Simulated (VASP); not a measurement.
ScAgC6N6: single point with PBE

ScAgC6N6:

```
Sc Ag C N
1.0
     0.00000    5.31200    5.31200
     5.31200    0.00000    5.31200
     5.31200    5.31200    0.00000
Sc Ag C N
1 1 6 6
Cartesian
  5.3120 5.3120 5.3120
  0.0000 0.0000 0.0000
  2.0220 5.3120 5.3120
  5.3120 2.0220 5.3120
  5.3120 5.3120 2.0220
  8.6020 5.3120 5.3120
  5.3120 8.6020 5.3120
  5.3120 5.3120 8.6020
  3.1920 5.3120 5.3120
  5.3120 3.1920 5.3120
  5.3120 5.3120 3.1920
  7.4320 5.3120 5.3120
  5.3120 7.4320 5.3120
  5.3120 5.3120 7.4320
```

```json
{
  "Program": "VASP 6.6.1",
  "Task": "single point",
  "Functional": "PBE",
  "Potentials or basis": "VASP PAW PBE potentials, release 64 (Sc_sv, Ag, C, N)",
  "Cutoff": "600 eV",
  "k mesh": "4 × 4 × 4",
  "Occupations": "gaussian, width 0.1 eV",
  "Spin": "no spin polarisation"
}
```

```
Pressure               : 8.3 GPa
Largest force          : 2.647 eV/Å
Band gap on the k mesh : zero (bands 38 and 39 overlap by 0.14 eV)
```

Forces on the atoms (eV/Å):
```
Sc   0.000  0.000  0.000
Ag   0.000  0.000  0.000
C    2.647  0.000  0.000
C    0.000  2.647  0.000
C    0.000  0.000  2.647
C   -2.647  0.000  0.000
C    0.000 -2.647  0.000
C    0.000  0.000 -2.647
N   -0.902  0.000  0.000
N    0.000 -0.902  0.000
N    0.000  0.000 -0.902
N    0.902  0.000  0.000
N    0.000  0.902  0.000
N    0.000  0.000  0.902
```

Levels at points of the mesh, in eV from the Fermi level:
| k point | band 36 | band 37 | band 38 | band 39 | band 40 | band 41 |
| --- | --- | --- | --- | --- | --- | --- |
| (0.00, 0.00, 0.00) | -4.25 | -4.25 | -0.07 | -0.07 | 0.76 | 0.76 |
| (0.50, 0.00, 0.00) | -4.26 | -4.26 | 0.06 | 0.06 | 0.90 | 1.00 |
| (0.50, 0.50, 0.00) | -4.25 | -4.11 | -0.06 | -0.06 | 0.77 | 1.37 |

Run time: 3.9 min on 1 thread of Intel Xeon 8481C, on a shared host, peak memory 0.56 GiB.

Caveat: the cell stands under pressure; forces of over 1 eV/Å act on the atoms, so gaps and moduli don't describe the material at rest.
